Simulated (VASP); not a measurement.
# HgTe (Imm2) in VASP: further runs

HgTe is run at these levels: PBE; tasks: single point.

All numbers are computed with VASP 6.6.1; they aren't measurements. Logs are shortened: lines on timing, memory, paths and dates and some standing lists are left out, and cuts for length are marked.

**1. The cell of the first run**

The structure is orthorhombic, space group Imm2 (No. 44). The conventional cell has a = 4.388 Å, b = 4.730 Å, c = 6.447 Å, α = 90.00°, β = 90.00°, γ = 90.00°. Hg (site symmetry mm2) has 4 Te at 2.72 to 2.86 Å within 3.6 Å. Te (site symmetry mm2) has 4 Hg at 2.72 to 2.86 Å within 3.6 Å.

**2. Single point, PBE (strain -0.0750 x Voigt [0, 0, 0, 1, 0, 0])**

File INCAR:

```
SYSTEM = HgTe
ALGO = Normal
EDIFF = 1E-7
ENCUT = 520
GGA = PE
ISIF = 2
ISMEAR = 0
LASPH = .True.
LCHARG = .True.
LELF = .True.
LREAL = .False.
LVHAR = .True.
LWAVE = .False.
NBANDS = 16
NELM = 60
PREC = Accurate
SIGMA = 0.15
```

File KPOINTS:

```
k-points
0
Gamma
  14 14 14
  0 0 0
```

File POSCAR:

```
HgTe
1.0
    0.0000000000      3.1026187500      3.1026187500
    3.2235000000     -0.1208812500      3.2235000000
    3.2235000000      3.2235000000     -0.1208812500
Hg Te
1 1
Direct
    0.0000000000      0.0000000000      0.0000000000
    0.7500000000      0.7500000000      0.7500000000
```

Potentials or basis: VASP PAW PBE potentials, release 64 (Hg, Te).

Started as:

```sh
> cat potpaw_PBE.64/Hg/POTCAR potpaw_PBE.64/Te/POTCAR > POTCAR
> mpirun -np 1 vasp_std > vasp.out
```

OUTCAR:

```text
SYSTEM = HgTe
   EDIFF = 1E-7
   ENCUT = 520
   GGA = PE
   ISIF = 2
   ISMEAR = 0
   LASPH = .True.
   LREAL = .False.
   NELM = 60
   PREC = Accurate

 ion  position               nearest neighbor table
   1  0.000  0.000  0.000-   2 2.72   2 2.72   2 2.86   2 2.86
   2  0.750  0.750  0.750-   1 2.72   1 2.72   1 2.86   1 2.86

  LATTYP: Found a body centered orthorhombic cell.
 ALAT       =     4.3877655151
 B/A-ratio  =     1.0779220779
 C/A-ratio  =     1.4693127921

  Lattice vectors:

 A1 = (  -3.2235000000,   0.1208812500,  -3.2235000000)
 A2 = (  -3.2235000000,  -0.1208812500,   3.2235000000)
 A3 = (   3.2235000000,   3.2235000000,  -0.1208812500)

Analysis of symmetry for initial positions (statically):
=====================================================================
 Subroutine PRICEL returns:
 Original cell was already a primitive cell.

 Routine SETGRP: Setting up the symmetry group for a
 body centered orthorhombic supercell.

 Subroutine GETGRP returns: Found  4 space group operations
 (whereof  4 operations were pure point group operations)
 out of a pool of  8 trial point group operations.

The static configuration has the point symmetry C_2v.

Analysis of symmetry for dynamics (positions and initial velocities):
=====================================================================
 Subroutine PRICEL returns:
 Original cell was already a primitive cell.

 Routine SETGRP: Setting up the symmetry group for a
 body centered orthorhombic supercell.

 Subroutine GETGRP returns: Found  4 space group operations
 (whereof  4 operations were pure point group operations)
 out of a pool of  8 trial point group operations.

The dynamic configuration has the point symmetry C_2v.

 Subroutine INISYM returns: Found  4 space group operations
 (whereof  4 operations are pure point group operations),
 and found     1 'primitive' translations

----------------------------------------------------------------------------------------

                                     Primitive cell

  volume of cell :      66.8963

  direct lattice vectors                    reciprocal lattice vectors
     0.000000000  3.102618750  3.102618750    -0.155110904  0.161154186  0.161154186
     3.223500000 -0.120881250  3.223500000     0.155110904 -0.149504486  0.149504486
     3.223500000  3.223500000 -0.120881250     0.155110904  0.149504486 -0.149504486

  length of vectors
     4.387765515  4.560319811  4.560319811     0.275682310  0.262226191  0.262226191

  position of ions in fractional coordinates (direct lattice)
     0.000000000  0.000000000  0.000000000
     0.750000000  0.750000000  0.750000000

  ion indices of the primitive-cell ions
   primitive index   ion index
                 1           1
                 2           2

----------------------------------------------------------------------------------------

 KPOINTS: k-points

Automatic generation of k-mesh.
 Grid dimensions read from file:
 generate k-points for:   14   14   14

 Generating k-lattice:

  Cartesian coordinates                     Fractional coordinates (reciprocal lattice)
    -0.011079350  0.011511013  0.011511013     0.071428571  0.000000000  0.000000000
     0.011079350 -0.010678892  0.010678892     0.000000000  0.071428571 -0.000000000
     0.011079350  0.010678892 -0.010678892     0.000000000 -0.000000000  0.071428571

  Length of vectors
     0.019691594  0.018730442  0.018730442

  Shift w.r.t. Gamma in fractional coordinates (k-lattice)
     0.000000000  0.000000000  0.000000000

 Subroutine IBZKPT returns following result:
 ===========================================

 Found    428 irreducible k-points:

 Following reciprocal coordinates:
            Coordinates               Weight
  0.000000  0.000000  0.000000      1.000000
  0.071429  0.000000  0.000000      4.000000
  0.142857 -0.000000 -0.000000      4.000000
  0.214286 -0.000000 -0.000000      4.000000
  0.285714  0.000000  0.000000      4.000000
  0.357143 -0.000000 -0.000000      4.000000
[... 16 lines left out ...]
  0.000000  0.142857  0.000000      4.000000
  0.071429  0.142857  0.000000      8.000000
 [... further k-points ...]
   k-points           NKPTS =    428   k-points in BZ     NKDIM =    428   number of bands    NBANDS=     16
   number of dos      NEDOS =    301   number of ions     NIONS =      2
   total plane-waves  NPLWV =  46656
   dimension x,y,z NGX =    36 NGY =   36 NGZ =   36
   dimension x,y,z NGXF=    72 NGYF=   72 NGZF=   72
   ions per type =               1   1
   NGX,Y,Z   is equivalent  to a cutoff of  13.64, 13.12, 13.12 a.u.
   NGXF,Y,Z  is equivalent  to a cutoff of  27.28, 26.25, 26.25 a.u.
 SYSTEM =  HgTe
   PREC   = accura    normal or accurate (medium, high low for compatibility)
   ISTART =      0    job   : 0-new  1-cont  2-samecut
   ICHARG =      2    charge: 1-file 2-atom 10-const
   ISPIN  =      1    spin polarized calculation?
   LNONCOLLINEAR =      F non collinear calculations
   LSORBIT =      F    spin-orbit coupling
   LASPH  =      T    aspherical Exc in radial PAW
   ENCUT  =  520.0 eV  38.22 Ry    6.18 a.u.   8.16  8.48  8.48*2*pi/ulx,y,z
   NELM   =     60;   NELMIN=  2; NELMDL= -5     # of ELM steps
   EDIFF  = 0.1E-06   stopping-criterion for ELM
   LREAL  =      F    real-space projection
   EDIFFG = 0.1E-05   stopping-criterion for IOM
   NSW    =      0    number of steps for IOM
   IBRION =     -1    ionic relax: 0-MD 1-quasi-New 2-CG
   NFREE  =      0    steps in history (QN), initial steepest desc. (CG)
   ISIF   =      2    stress and relaxation
   ISYM   =      2    0-nonsym 1-usesym 2-fastsym
   POTIM  = 0.5000    time-step for ionic-motion
   TEBEG  =    0.0;   TEEND  =   0.0 temperature during run
   PSTRESS=    0.0 pullay stress
   NELECT =      18.0000    total number of electrons
   NUPDOWN=      -1.0000    fix difference up-down
   EMIN   =  10.00;   EMAX   =-10.00  energy-range for DOS
   EFERMI =   0.00;   METHOD = LEGACY
   ISMEAR =     0;   SIGMA  =   0.15  broadening in eV -4-tet -1-fermi 0-gaus
   EFERMI_NEDOS =   21; number of points for ismear=-14 and -15
   IALGO  =     38    algorithm
   IMIX   =      4    mixing-type and parameters
     AMIX     =   0.40;   BMIX     =  1.00
     AMIX_MAG =   1.60;   BMIX_MAG =  1.00
[... 39 lines left out ...]
      3      -4.2280      2.00000
      4      -4.1704      2.00000
      5      -3.6845      2.00000
      6      -3.6798      2.00000
[... 8 lines left out ...]
     15      12.7649      0.00000
     16      12.8076      0.00000

 k-point     2 :       0.0714    0.0000    0.0000
  band No.  band energies     occupation
      1      -8.8477      2.00000
      2      -4.2783      2.00000
      3      -4.2180      2.00000
      4      -4.1619      2.00000
      5      -3.6860      2.00000
      6      -3.6818      2.00000
[... 8 lines left out ...]
     15      12.1366      0.00000
     16      12.3151      0.00000

 k-point     3 :       0.1429   -0.0000   -0.0000
  band No.  band energies     occupation
      1      -8.7654      2.00000
      2      -4.2539      2.00000
      3      -4.1882      2.00000
      4      -4.1389      2.00000
      5      -3.6894      2.00000
      6      -3.6862      2.00000
[... 8 lines left out ...]
     15      11.6218      0.00000
     16      11.9216      0.00000

 k-point     4 :       0.2143   -0.0000   -0.0000
  band No.  band energies     occupation
      1      -8.6426      2.00000
      2      -4.2053      2.00000
      3      -4.1355      2.00000
      4      -4.1079      2.00000
      5      -3.6915      2.00000
      6      -3.6891      2.00000
[... 8 lines left out ...]
     15      11.3763      0.00000
     16      11.7725      0.00000

 k-point     5 :       0.2857    0.0000    0.0000
  band No.  band energies     occupation
      1      -8.5006      2.00000
      2      -4.1483      2.00000
      3      -4.0779      2.00000
      4      -4.0310      2.00000
      5      -3.6884      2.00000
      6      -3.6863      2.00000
[... 8 lines left out ...]
     15      11.4720      0.00000
     16      11.9828      0.00000

 k-point     6 :       0.3571   -0.0000   -0.0000
  band No.  band energies     occupation
      1      -8.3674      2.00000
      2      -4.1095      2.00000
      3      -4.0561      2.00000
      4      -3.8379      2.00000
      5      -3.6772      2.00000
      6      -3.6769      2.00000
[... 8 lines left out ...]
     15      11.9055      0.00000
     16      12.5290      0.00000

 k-point     7 :       0.4286   -0.0000   -0.0000
  band No.  band energies     occupation
      1      -8.2724      2.00000
      2      -4.0883      2.00000
      3      -4.0445      2.00000
      4      -3.6805      2.00000
      5      -3.6660      2.00000
      6      -3.5504      2.00000
[... 8 lines left out ...]
     15      12.5441      0.00000
     16      13.1803      0.00000

 k-point     8 :       0.5000    0.0000   -0.0000
  band No.  band energies     occupation
      1      -8.2379      2.00000
      2      -4.0817      2.00000
      3      -4.0411      2.00000
      4      -3.6720      2.00000
      5      -3.6612      2.00000
      6      -3.3674      2.00000
[... 8 lines left out ...]
     15      12.9653      0.00000
     16      13.4018      0.00000

 k-point     9 :       0.0000    0.0714   -0.0000
  band No.  band energies     occupation
      1      -8.8526      2.00000
      2      -4.2788      2.00000
      3      -4.2217      2.00000
      4      -4.1613      2.00000
      5      -3.6848      2.00000
      6      -3.6800      2.00000
[... 8 lines left out ...]
     15      12.2804      0.00000
     16      12.4782      0.00000
[... 172 lines left out ...]
 k-point    19 :      -0.2857    0.0714   -0.0000
  band No.  band energies     occupation
      1      -8.4443      2.00000
      2      -4.1359      2.00000
      3      -4.0625      2.00000
      4      -3.9690      2.00000
      5      -3.6958      2.00000
      6      -3.6684      2.00000
[... 8 lines left out ...]
     15      11.5629      0.00000
     16      12.3587      0.00000

 k-point    20 :      -0.2143    0.0714    0.0000
  band No.  band energies     occupation
      1      -8.5842      2.00000
      2      -4.1854      2.00000
      3      -4.1123      2.00000
      4      -4.0790      2.00000
      5      -3.7000      2.00000
      6      -3.6761      2.00000
[... 8 lines left out ...]
     15      11.3044      0.00000
     16      12.1439      0.00000

 k-point    21 :      -0.1429    0.0714   -0.0000
  band No.  band energies     occupation
      1      -8.7131      2.00000
      2      -4.2355      2.00000
      3      -4.1751      2.00000
      4      -4.1160      2.00000
      5      -3.6966      2.00000
      6      -3.6786      2.00000
[... 8 lines left out ...]
     15      11.4138      0.00000
     16      11.9956      0.00000

 k-point    22 :      -0.0714    0.0714    0.0000
  band No.  band energies     occupation
      1      -8.8077      2.00000
      2      -4.2660      2.00000
      3      -4.2096      2.00000
      4      -4.1450      2.00000
      5      -3.6900      2.00000
      6      -3.6788      2.00000
[... 8 lines left out ...]
     15      11.7675      0.00000
     16      12.0558      0.00000

 k-point    23 :       0.0000    0.1429    0.0000
  band No.  band energies     occupation
      1      -8.7847      2.00000
      2      -4.2610      2.00000
      3      -4.2033      2.00000
      4      -4.1311      2.00000
      5      -3.6852      2.00000
      6      -3.6799      2.00000
[... 8 lines left out ...]
     15      11.8668      0.00000
     16      12.1386      0.00000

 k-point    24 :       0.0714    0.1429    0.0000
  band No.  band energies     occupation
      1      -8.7891      2.00000
      2      -4.2661      2.00000
      3      -4.1962      2.00000
      4      -4.1394      2.00000
      5      -3.6901      2.00000
      6      -3.6766      2.00000
[... 8 lines left out ...]
     15      11.3971      0.00000
     16      12.5302      0.00000

 [... further k-points ...]

------------------------ aborting loop because EDIFF is reached ----------------------------------------

  FORCE on cell =-STRESS in cart. coord.  units (eV):
  Direction    XX          YY          ZZ          XY          YZ          ZX
  --------------------------------------------------------------------------------------
  -------------------------------------------------------------------------------------
  Total        1.8945230      1.9470822      1.9470822     -0.0000000      1.4080315      0.0000000
  in kB       45.3741602     46.6329629     46.6329629     -0.0000000     33.7226039      0.0000000
  external PRESSURE =      46.2133620 kB  Pullay stress =       0.0000000 kB

 VOLUME and BASIS-vectors are now :
 -----------------------------------------------------------------------------
  energy-cutoff  :      520.00
  volume of cell :       66.90
      direct lattice vectors                 reciprocal lattice vectors
     0.000000000  3.102618750  3.102618750    -0.155110904  0.161154186  0.161154186
     3.223500000 -0.120881250  3.223500000     0.155110904 -0.149504486  0.149504486
     3.223500000  3.223500000 -0.120881250     0.155110904  0.149504486 -0.149504486

 POSITION                                       TOTAL-FORCE (eV/Angst)
 -----------------------------------------------------------------------------------
      0.00000      0.00000      0.00000         0.525089     -0.000000     -0.000000
      4.83525      4.65393      4.65393        -0.525089      0.000000      0.000000
 -----------------------------------------------------------------------------------
    total drift:                                0.000076     -0.000000     -0.000000

  FREE ENERGIE OF THE ION-ELECTRON SYSTEM (eV)
  ---------------------------------------------------
  free  energy   TOTEN  =        -3.5176605927 eV

  energy  without entropy=       -3.5174715245  energy(sigma->0) =       -3.51756606
```

Wall time 2.5 min (1 thread of Intel Xeon 6975P-C (Granite Rapids), shared host); peak memory 0.58 GiB.

What came out:

```yaml
Free_energy: -3.5177 eV
Pressure: 4.6 GPa
Largest_force: 0.525 eV/Å
```

Forces in eV/Å, atoms in the order of the input:
```
Hg   0.525  0.000  0.000
Te  -0.525  0.000  0.000
```

Stress tensor (GPa, compression positive):
```
4.54 0.00 0.00
0.00 4.66 3.37
0.00 3.37 4.66
```

Caveat: the cell differs from its parent crystal (strain -0.0750 x Voigt [0, 0, 0, 1, 0, 0]); the cell stands under pressure; spin-orbit coupling is left out, which moves the levels of the heavy elements.

**3. Single point, PBE (strain -0.1500 x Voigt [0, 0, 0, 1, 0, 0])**

File INCAR:

```
SYSTEM = HgTe
PREC = Accurate
ENCUT = 520
EDIFF = 1E-7
ISMEAR = 0
SIGMA = 0.15
LREAL = .FALSE.
LASPH = .TRUE.
NELM = 100
ALGO = Normal
ISIF = 2
LWAVE = .FALSE.
LCHARG = .FALSE.
GGA = PE
NBANDS = 16
```

File KPOINTS:

```
Automatic mesh
0
G
  14 14 14
  0 0 0
```

File POSCAR:

```
HgTe
1.0
    0.0000000000      2.9817375000      2.9817375000
    3.2235000000     -0.2417625000      3.2235000000
    3.2235000000      3.2235000000     -0.2417625000
Hg Te
1 1
Direct
    0.0000000000      0.0000000000      0.0000000000
    0.7500000000      0.7500000000      0.7500000000
```

Potentials or basis: VASP PAW PBE potentials, release 64 (Hg, Te).

Started as:

```sh
> cat potpaw_PBE.64/Hg/POTCAR potpaw_PBE.64/Te/POTCAR > POTCAR
> mpirun -np 1 vasp_std > vasp.out
```

Wall time 2.4 min (1 thread of Intel Xeon 6975P-C (Granite Rapids), shared host); peak memory 0.57 GiB.

It converged, with:

- Free energy: -3.3459 eV
- Pressure: 6.1 GPa
- Largest force: 1.143 eV/Å

Forces in eV/Å, atoms in the order of the input:
```
Hg   1.143  0.000  0.000
Te  -1.143  0.000  0.000
```

Stress tensor (GPa, compression positive):
```
5.80 0.00 0.00
0.00 6.22 7.03
0.00 7.03 6.22
```

Levels at points of the mesh, in eV from the Fermi level:
| k point | band 7 | band 8 | band 9 | band 10 | band 11 | band 12 |
| --- | --- | --- | --- | --- | --- | --- |
| (0.00, 0.00, 0.00) | -1.40 | -0.52 | -0.13 | -0.01 | 3.14 | 4.08 |
| (0.50, 0.00, 0.00) | -5.92 | -1.62 | -1.57 | 0.06 | 4.17 | 4.88 |
| (0.00, 0.50, 0.00) | -5.80 | -1.17 | -0.88 | 0.76 | 4.59 | 5.45 |
| (0.50, 0.50, 0.00) | -5.84 | -2.63 | -2.58 | 1.54 | 2.16 | 7.04 |
| (0.00, 0.50, 0.50) | -5.80 | -3.21 | -1.91 | 1.13 | 2.78 | 7.97 |

Caveat: the cell differs from its parent crystal (strain -0.1500 x Voigt [0, 0, 0, 1, 0, 0]); the cell stands under pressure; spin-orbit coupling is left out, which moves the levels of the heavy elements; forces of over 1 eV/Å act on the atoms, so gaps and moduli don't describe the material at rest.

**4. Single point, PBE (strain +0.1125 x Voigt [0, 0, 0, 1, 0, 0])**

File INCAR:

```
SYSTEM = HgTe
ALGO = Normal
EDIFF = 1E-7
ENCUT = 520
GGA = PE
ISIF = 2
ISMEAR = 0
LASPH = .True.
LCHARG = .False.
LREAL = .False.
LWAVE = .False.
NBANDS = 16
NELM = 80
PREC = Accurate
SIGMA = 0.15
```

File KPOINTS:

```
k-points
0
Gamma
  14 14 14
  0 0 0
```

File POSCAR:

```
HgTe
1.0
    0.0000000000      3.4048218750      3.4048218750
    3.2235000000      0.1813218750      3.2235000000
    3.2235000000      3.2235000000      0.1813218750
Hg Te
1 1
Direct
    0.0000000000      0.0000000000      0.0000000000
    0.7500000000      0.7500000000      0.7500000000
```

Started as:

```sh
> cat potpaw_PBE.64/Hg/POTCAR potpaw_PBE.64/Te/POTCAR > POTCAR
> mpirun -np 1 vasp_std > vasp.out
```

Wall time 2.7 min (1 thread of Intel Xeon 6975P-C (Granite Rapids), shared host); peak memory 0.58 GiB.

Results (log left out):

* Free energy: -3.4472 eV
* Pressure: 5.2 GPa
* Largest force: 0.817 eV/Å

Forces in eV/Å, atoms in the order of the input:
```
Hg  -0.817  0.000  0.000
Te   0.817  0.000  0.000
```

Stress tensor (GPa, compression positive):
```
 5.05  0.00  0.00
 0.00  5.31 -5.15
 0.00 -5.15  5.31
```

Levels at points of the mesh, in eV from the Fermi level:
```csv
k point,band 6,band 7,band 8,band 9,band 10,band 11,band 12,band 13
"(0.00, 0.00, 0.00)",-7.16,-1.21,-0.42,-0.14,-0.05,3.37,4.04,4.62
"(0.50, 0.00, 0.00)",-6.87,-5.76,-1.14,-0.96,0.72,4.65,5.29,6.48
"(0.00, 0.50, 0.00)",-6.85,-5.86,-1.49,-1.47,0.19,4.34,4.89,6.56
"(0.50, 0.50, 0.00)",-6.70,-5.77,-2.58,-2.55,1.60,2.20,7.35,8.35
"(0.00, 0.50, 0.50)",-6.70,-5.75,-3.02,-2.05,1.33,2.60,8.00,8.59
```

Caveat: the cell differs from its parent crystal (strain +0.1125 x Voigt [0, 0, 0, 1, 0, 0]); the cell stands under pressure; spin-orbit coupling is left out, which moves the levels of the heavy elements.

**5. The runs side by side**

| cell | pressure (GPa) | largest force (eV/Å) |
| --- | --- | --- |
| a = 4.388, b = 4.560, c = 4.560 Å, angles 62.5, 61.2, 61.2°, 2 atoms | 4.6 | 0.53 |
| a = 4.217, b = 4.565, c = 4.565 Å, angles 64.9, 62.5, 62.5°, 2 atoms | 6.1 | 1.14 |
| a = 4.815, b = 4.562, c = 4.562 Å, angles 56.3, 58.1, 58.1°, 2 atoms | 5.2 | 0.82 |

Alike in all rows: task single point; level PBE; potentials or basis VASP PAW PBE potentials, release 64 (Hg, Te); no spin polarisation; k mesh 14 × 14 × 14; cutoff (eV) 520; smearing gaussian 0.15 eV.

Caveats: the cell stands under pressure; spin-orbit coupling is left out, which moves the levels of the heavy elements; forces of over 1 eV/Å act on the atoms, so gaps and moduli don't describe the material at rest (at least some runs).

Total energies depend on the potentials used, so only differences within one code and one set of settings carry meaning.
